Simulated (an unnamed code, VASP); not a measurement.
## One calculation of Ta2Si, two programs

```
Ta Si
1.0
     3.28974    0.00000    0.00000
    -1.64487    2.84900    0.00000
     0.00000    0.00000    5.49161
Ta Si
2 1
Cartesian
  0.0000 1.8993 1.7017
  1.6449 0.9497 3.7899
  0.0000 0.0000 0.0000
```

Alike in both runs: functional PBEsol; k mesh 12 × 12 × 8; occupations gaussian, width 0.1 eV; no spin polarisation.

The unnamed code relaxed the structure, and its values are those at the end. VASP's run is a single point on that final structure, the one shown.

|  | VASP | unnamed code |
| --- | --- | --- |
| version | VASP 6.6.1 | unnamed code |
| potentials or method | VASP PAW PBE potentials, release 64 (Ta_pv, Si) | scalar-relativistic, plane waves, PAW |
| plane-wave cutoff (eV) | 520 | 420 |
| valence electrons in the cell | 26 | 30 |

```tsv
	VASP	unnamed code	unnamed code less VASP
gap on the k mesh at the Fermi level (eV)	none	none	-
pressure (GPa)	0.2	0.0	-0.24
rms of the force components (eV/Å)	0.014	0.000	-0.0141
```

VASP's potentials were made for PBE, not for PBEsol. A gap of «none» marks a metal or a gap that the smearing closes. VASP's potentials hold 26 valence electrons a cell and the unnamed code's 30, so a difference there can come from the potentials and not from the codes.

Neither program's run includes spin-orbit coupling.

How long it took:

|  | unnamed code | VASP |
| --- | --- | --- |
| wall time | 10 s | not given |
| run on | 2 threads | 1 core |
| processor | Intel Xeon 6975P-C (Granite Rapids) | Intel Xeon 6975P-C (Granite Rapids) |
| launch command | `dft run input.yaml --threads 2 --pin off --max-ram 5120MiB --backend cpu --events-out ev --progress --plain --runs-dir out` | `mpirun -np 1 vasp_std > vasp.out` |

Each run was timed once on a host shared with other jobs, which can slow it. The unnamed code's time covers its whole relaxation, of 6 steps. The unnamed code was a development build.
